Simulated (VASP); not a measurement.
# RbNa2I3 in VASP: single point with PBEsol

Aim: the single point of RbNa2I3 with PBEsol.

All numbers are computed with VASP 6.6.1; they aren't measurements. Logs are shortened: lines on timing, memory, paths and dates and some standing lists are left out, and cuts for length are marked.

## (1) The cell of the first run

The typed cell holds 12 atoms: a = 8.368 Å, b = 8.368 Å, c = 8.464 Å, α = 90.00°, β = 90.00°, γ = 123.98°.

## (2) Single point, PBEsol

INCAR reads:

```
  ALGO = Normal
  EDIFF = 1E-6
  ENCUT = 520
  GGA = PS
  ISIF = 2
  ISMEAR = -1
  LASPH = True
  LCHARG = False
  LREAL = False
  LWAVE = False
  NBANDS = 56
  NELM = 100
  PREC = Accurate
  SIGMA = 0.05
```

KPOINTS reads:

```
k-points
0
Gamma
  4 4 2
```

POSCAR reads:

```
RbNa2I3
1.0
    3.9367227584     -7.3839357724     -0.0012436939
    3.9225421120      7.3918961715      0.0068426000
   -0.0066299146     -0.0048267116      8.4638597565
Rb Na I
2 4 6
Direct
    0.1770594732      0.1699158619      0.1729729028
   -0.1492123024     -0.1563555403      0.6729338067
    0.5193314631     -0.1104750149      0.1882893767
   -0.1033975978      0.5121623436      0.1883128721
    0.5084984308      0.1240205540      0.6883448442
    0.1312273569      0.5013800785      0.6882991509
    0.8111273625      0.1783009454     -0.0608797758
    0.1853890262      0.8039258409     -0.0608755024
    0.6153859183      0.6082821882      0.2966838897
    0.8423868170      0.2096133383      0.4391307380
    0.2167474454      0.8352511382      0.4391145331
    0.4124638500      0.4052999026      0.7967073906
```

Potentials or basis: VASP PAW PBE potentials, release 64 (Rb_sv, Na_pv, I).

The run is started by

```sh
$ cat potpaw_PBE.64/Rb_sv/POTCAR potpaw_PBE.64/Na_pv/POTCAR potpaw_PBE.64/I/POTCAR > POTCAR
$ mpirun -np 1 vasp_std > vasp.out
```

OUTCAR:

```text
EDIFF = 1E-6
   ENCUT = 520
   GGA = PS
   ISIF = 2
   ISMEAR = -1
   LASPH = True
   LREAL = False
   NELM = 100
   PREC = Accurate

 ion  position               nearest neighbor table
   1  0.177  0.170  0.173-   9 3.60   7 3.68   8 3.68  12 3.68  11 3.75  10 3.75   9 4.54   2 4.95
                             2 4.95
   2  0.851  0.844  0.673-  12 3.60  11 3.68  10 3.68   9 3.68   8 3.75   7 3.75  12 4.54   1 4.95
                             1 4.95
   3  0.519  0.890  0.188-   9 3.02   7 3.11  11 3.14
   4  0.897  0.512  0.188-   9 3.02   8 3.11  10 3.14
   5  0.508  0.124  0.688-  12 3.02  11 3.11   7 3.14
   6  0.131  0.501  0.688-  12 3.02  10 3.11   8 3.14
   7  0.811  0.178  0.939-   3 3.11   5 3.14   1 3.68   2 3.75
   8  0.185  0.804  0.939-   4 3.11   6 3.14   1 3.68   2 3.75
   9  0.615  0.608  0.297-   3 3.02   4 3.02   1 3.60   2 3.68   1 4.54
  10  0.842  0.210  0.439-   6 3.11   4 3.14   2 3.68   1 3.75
  11  0.217  0.835  0.439-   5 3.11   3 3.14   2 3.68   1 3.75
  12  0.412  0.405  0.797-   5 3.02   6 3.02   2 3.60   1 3.68   2 4.54

  LATTYP: Found a triclinic cell.
 ALAT       =    13.9129079573
 B/A-ratio  =     0.5648905980
 C/A-ratio  =     1.2239081052
 COS(alpha) =     0.0000109171
 COS(beta)  =     0.4607793071
 COS(gamma) =     0.8473643269

  Lattice vectors:

 A1 = ( -11.7818069824,  -7.3998565706,  -0.0124415061)
 A2 = (  -7.8592648704,  -0.0079603991,  -0.0055989061)
 A3 = (   0.0208105610, -14.7710052323,  -8.4719460504)

Analysis of symmetry for initial positions (statically):
=====================================================================
 Subroutine PRICEL returns:
 Original cell was already a primitive cell.

 Routine SETGRP: Setting up the symmetry group for a
 triclinic supercell.

 Subroutine GETGRP returns: Found  1 space group operations
 (whereof  1 operations were pure point group operations)
 out of a pool of  2 trial point group operations.

The static configuration has the point symmetry C_1 .

Analysis of symmetry for dynamics (positions and initial velocities):
=====================================================================
 Subroutine PRICEL returns:
 Original cell was already a primitive cell.

 Routine SETGRP: Setting up the symmetry group for a
 triclinic supercell.

 Subroutine GETGRP returns: Found  1 space group operations
 (whereof  1 operations were pure point group operations)
 out of a pool of  2 trial point group operations.

The dynamic configuration has the point symmetry C_1 .

 Subroutine INISYM returns: Found  1 space group operations
 (whereof  1 operations are pure point group operations),
 and found     1 'primitive' translations

----------------------------------------------------------------------------------------

                                     Primitive cell

  volume of cell :     491.4430

  direct lattice vectors                    reciprocal lattice vectors
     3.936722758 -7.383935772 -0.001243694     0.127306745 -0.067555939  0.000061197
     3.922542112  7.391896172  0.006842600     0.127169592  0.067800056  0.000138279
    -0.006629915 -0.004826712  8.463859756    -0.000084103 -0.000064740  0.118149303

  length of vectors
     8.367813042  8.368184537  8.463863729     0.144120838  0.144114440  0.118149351

  position of ions in fractional coordinates (direct lattice)
     0.177059473  0.169915862  0.172972903
     0.850787698  0.843644460  0.672933807
     0.519331463  0.889524985  0.188289377
     0.896602402  0.512162344  0.188312872
     0.508498431  0.124020554  0.688344844
     0.131227357  0.501380078  0.688299151
     0.811127363  0.178300945  0.939120224
     0.185389026  0.803925841  0.939124498
     0.615385918  0.608282188  0.296683890
     0.842386817  0.209613338  0.439130738
     0.216747445  0.835251138  0.439114533
     0.412463850  0.405299903  0.796707391

  ion indices of the primitive-cell ions
   primitive index   ion index
                 1           1
                 2           2
                 3           3
                 4           4
                 5           5
                 6           6
                 7           7
                 8           8
                 9           9
                10          10
                11          11
                12          12

----------------------------------------------------------------------------------------

 KPOINTS: k-points

Automatic generation of k-mesh.
 Grid dimensions read from file:
 generate k-points for:    4    4    2

 Generating k-lattice:

  Cartesian coordinates                     Fractional coordinates (reciprocal lattice)
     0.031826686 -0.016888985  0.000015299     0.250000000 -0.000000000  0.000000000
     0.031792398  0.016950014  0.000034570     0.000000000  0.250000000  0.000000000
    -0.000042052 -0.000032370  0.059074651     0.000000000  0.000000000  0.500000000

  Length of vectors
     0.036030210  0.036028610  0.059074675

  Shift w.r.t. Gamma in fractional coordinates (k-lattice)
     0.000000000  0.000000000  0.000000000

 -----------------------------------------------------------------------------
|                                                                             |
|           W    W    AA    RRRRR   N    N  II  N    N   GGGG   !!!           |
|           W    W   A  A   R    R  NN   N  II  NN   N  G    G  !!!           |
|           W    W  A    A  R    R  N N  N  II  N N  N  G       !!!           |
|           W WW W  AAAAAA  RRRRR   N  N N  II  N  N N  G  GGG   !            |
|           WW  WW  A    A  R   R   N   NN  II  N   NN  G    G                |
|           W    W  A    A  R    R  N    N  II  N    N   GGGG   !!!           |
|                                                                             |
|     Your reciprocal lattice and k-lattice belong to different lattice       |
|     classes:                                                                |
|                                                                             |
|        The reciprocal lattice is triclinic,                                 |
|        whereas your k-lattice is base-centered monoclinic.                  |
|                                                                             |
|     Results are often still useful ...                                      |
|                                                                             |
 -----------------------------------------------------------------------------

 Subroutine IBZKPT returns following result:
 ===========================================

 Found     20 irreducible k-points:

 Following reciprocal coordinates:
            Coordinates               Weight
  0.000000  0.000000  0.000000      1.000000
  0.250000 -0.000000 -0.000000      2.000000
  0.500000 -0.000000 -0.000000      1.000000
  0.000000  0.250000  0.000000      2.000000
  0.250000  0.250000  0.000000      2.000000
  0.500000  0.250000  0.000000      2.000000
[... 12 lines left out ...]
  0.250000  0.500000  0.500000      2.000000
  0.500000  0.500000  0.500000      1.000000
   k-points           NKPTS =     20   k-points in BZ     NKDIM =     20   number of bands    NBANDS=     56
   number of dos      NEDOS =    301   number of ions     NIONS =     12
   total plane-waves  NPLWV = 262144
   dimension x,y,z NGX =    64 NGY =   64 NGZ =   64
   dimension x,y,z NGXF=   128 NGYF=  128 NGZF=  128
   ions per type =               2   4   6
   NGX,Y,Z   is equivalent  to a cutoff of  12.72, 12.71, 12.57 a.u.
   NGXF,Y,Z  is equivalent  to a cutoff of  25.43, 25.43, 25.14 a.u.
 SYSTEM =  unknown system
   PREC   = accura    normal or accurate (medium, high low for compatibility)
   ISTART =      0    job   : 0-new  1-cont  2-samecut
   ICHARG =      2    charge: 1-file 2-atom 10-const
   ISPIN  =      1    spin polarized calculation?
   LNONCOLLINEAR =      F non collinear calculations
   LSORBIT =      F    spin-orbit coupling
   LASPH  =      T    aspherical Exc in radial PAW
   ENCUT  =  520.0 eV  38.22 Ry    6.18 a.u.  15.56 15.56 15.74*2*pi/ulx,y,z
   NELM   =    100;   NELMIN=  2; NELMDL= -5     # of ELM steps
   EDIFF  = 0.1E-05   stopping-criterion for ELM
   LREAL  =      F    real-space projection
   EDIFFG = 0.1E-04   stopping-criterion for IOM
   NSW    =      0    number of steps for IOM
   IBRION =     -1    ionic relax: 0-MD 1-quasi-New 2-CG
   NFREE  =      0    steps in history (QN), initial steepest desc. (CG)
   ISIF   =      2    stress and relaxation
   ISYM   =      2    0-nonsym 1-usesym 2-fastsym
   POTIM  = 0.5000    time-step for ionic-motion
   TEBEG  =    0.0;   TEEND  =   0.0 temperature during run
   PSTRESS=    0.0 pullay stress
   NELECT =      88.0000    total number of electrons
   NUPDOWN=      -1.0000    fix difference up-down
   EMIN   =  10.00;   EMAX   =-10.00  energy-range for DOS
   EFERMI =   0.00;   METHOD = LEGACY
   ISMEAR =    -1;   SIGMA  =   0.05  broadening in eV -4-tet -1-fermi 0-gaus
   EFERMI_NEDOS =   21; number of points for ismear=-14 and -15
   IALGO  =     38    algorithm
   IMIX   =      4    mixing-type and parameters
     AMIX     =   0.40;   BMIX     =  1.00
     AMIX_MAG =   1.60;   BMIX_MAG =  1.00
  volume/ion in A,a.u.               =      40.95       276.37
  Fermi-wavevector in a.u.,A,eV,Ry     =   0.922737  1.743720 11.584597  0.851444
  Thomas-Fermi vector in A             =   2.048297
   LORBIT       =      0    0 simple, 1 ext, 2 COOP (PROOUT), +10 PAW based schemes
   GGA     = PS    functional components
   LHFCALC =     F    Hartree Fock is set to
   AEXX    =    0.0000 exact exchange contribution
   IVDW    =     0    specifies the selected vdW correction
   LEPSILON=     F    determine dielectric tensor
   LRPA    =     F    only Hartree local field effects (RPA)
 non-spin polarized calculation
  energy-cutoff  :      520.00
  volume of cell :      491.44
 maximum number of plane-waves:     13264
 NGX is ok and might be reduce to    64

 number of electron      88.0000001 magnetization

 Free energy of the ion-electron system (eV)
  ---------------------------------------------------
  ext. energy  EPLUGINS =         0.00000000
  ---------------------------------------------------
  free energy    TOTEN  =       -33.43629258 eV

  energy without entropy =      -33.43629258  energy(sigma->0) =      -33.43629258

 E-fermi :   1.2951     XC(G=0):  -7.3047

 val. band max:        0.1525659277   @ k =   0.0000   0.0000   0.0000
 cond. band min:       3.3636162101   @ k =   0.0000   0.0000   0.0000
 fundamental gap:      3.2110502824
 Fermi energy:         1.2951278974

 k-point     1 :       0.0000    0.0000    0.0000
  band No.  band energies     occupation
      1     -25.3794      2.00000
      2     -25.3773      2.00000
      3     -22.3727      2.00000
      4     -22.3725      2.00000
      5     -22.3708      2.00000
      6     -22.3708      2.00000
[... 48 lines left out ...]
     55       6.5245      0.00000
     56       6.5480      0.00000

 k-point     2 :       0.2500   -0.0000   -0.0000
  band No.  band energies     occupation
      1     -25.3794      2.00000
      2     -25.3774      2.00000
      3     -22.3724      2.00000
      4     -22.3722      2.00000
      5     -22.3711      2.00000
      6     -22.3710      2.00000
[... 48 lines left out ...]
     55       6.4994      0.00000
     56       6.7058      0.00000
[... 1001 lines left out ...]
     55       6.5081      0.00000
     56       6.5083      0.00000

 k-point    20 :       0.5000    0.5000    0.5000
  band No.  band energies     occupation
      1     -25.3785      2.00000
      2     -25.3783      2.00000
      3     -22.3727      2.00000
      4     -22.3727      2.00000
      5     -22.3706      2.00000
      6     -22.3706      2.00000
[... 48 lines left out ...]
     55       6.4777      0.00000
     56       6.4779      0.00000

------------------------ aborting loop because EDIFF is reached ----------------------------------------

  FORCE on cell =-STRESS in cart. coord.  units (eV):
  Direction    XX          YY          ZZ          XY          YZ          ZX
  --------------------------------------------------------------------------------------
  -------------------------------------------------------------------------------------
  Total        0.0874364      0.1012101      0.0940664     -0.0005601      0.0000404      0.0006593
  in kB        0.2850558      0.3299600      0.3066705     -0.0018259      0.0001316      0.0021494
  external PRESSURE =       0.3072288 kB  Pullay stress =       0.0000000 kB

 VOLUME and BASIS-vectors are now :
 -----------------------------------------------------------------------------
  energy-cutoff  :      520.00
  volume of cell :      491.44
      direct lattice vectors                 reciprocal lattice vectors
     3.936722758 -7.383935772 -0.001243694     0.127306745 -0.067555939  0.000061197
     3.922542112  7.391896172  0.006842600     0.127169592  0.067800056  0.000138279
    -0.006629915 -0.004826712  8.463859756    -0.000084103 -0.000064740  0.118149303

 POSITION                                       TOTAL-FORCE (eV/Angst)
 -----------------------------------------------------------------------------------
      1.36239     -0.05223      1.46496        -0.001089     -0.000016      0.001423
      6.65408     -0.04928      5.70033         0.000926      0.000027      0.001507
      5.53241      2.73966      1.59910        -0.000412      0.001759     -0.000621
      5.53740     -2.83551      1.59624        -0.000097     -0.001782     -0.000825
      2.48373     -2.84130      5.82627         0.000374     -0.001516     -0.000939
      2.47873      2.73385      5.82894         0.000311      0.001658     -0.000677
      3.88635     -4.67586      7.94879         0.001095     -0.000430     -0.000484
      3.87703      4.56910      7.95389         0.001527      0.000420     -0.000648
      4.80665     -0.04904      2.51449        -0.000250     -0.000045      0.001245
      4.13555     -4.67281      3.71713        -0.001316     -0.000555     -0.000663
      4.12667      4.57152      3.72205        -0.001280      0.000486     -0.000499
      3.20828     -0.05352      6.74548         0.000211     -0.000006      0.001181
 -----------------------------------------------------------------------------------
    total drift:                                0.000356      0.000079      0.000074

  FREE ENERGIE OF THE ION-ELECTRON SYSTEM (eV)
  ---------------------------------------------------
  free  energy   TOTEN  =       -33.4362925846 eV

  energy  without entropy=      -33.4362925845  energy(sigma->0) =      -33.43629258
```

Wall time 16 min (1 thread of Intel Xeon 8481C, shared host); peak memory 0.82 GiB.

What came out:

| Quantity | Value |
| --- | --- |
| Free energy | -33.4363 eV |
| Pressure | 0.0 GPa |
| Band gap on the k mesh | 3.21 eV |

Levels at points of the mesh, in eV from the valence-band top:
```tsv
k point	band 42	band 43	band 44	band 45	band 46	band 47
(0.00, 0.00, 0.00)	-0.26	-0.23	0.00	3.21	4.43	5.19
(0.50, 0.00, 0.00)	-0.32	-0.27	-0.04	4.53	4.58	4.71
(0.00, 0.50, 0.00)	-0.32	-0.27	-0.04	4.53	4.58	4.71
(0.50, 0.50, 0.00)	-0.38	-0.22	-0.03	4.47	4.48	4.71
(0.00, 0.00, 0.50)	-0.46	-0.23	-0.23	4.30	4.30	5.24
(0.50, 0.00, 0.50)	-0.51	-0.29	-0.29	4.92	4.92	5.05
(0.00, 0.50, 0.50)	-0.51	-0.29	-0.29	4.92	4.92	5.05
(0.50, 0.50, 0.50)	-0.44	-0.30	-0.30	4.89	4.89	4.95
```

Caveat: the PAW data sets were made with another functional, which shifts forces and pressure a little; spin-orbit coupling is left out, which moves the levels of the heavy elements.
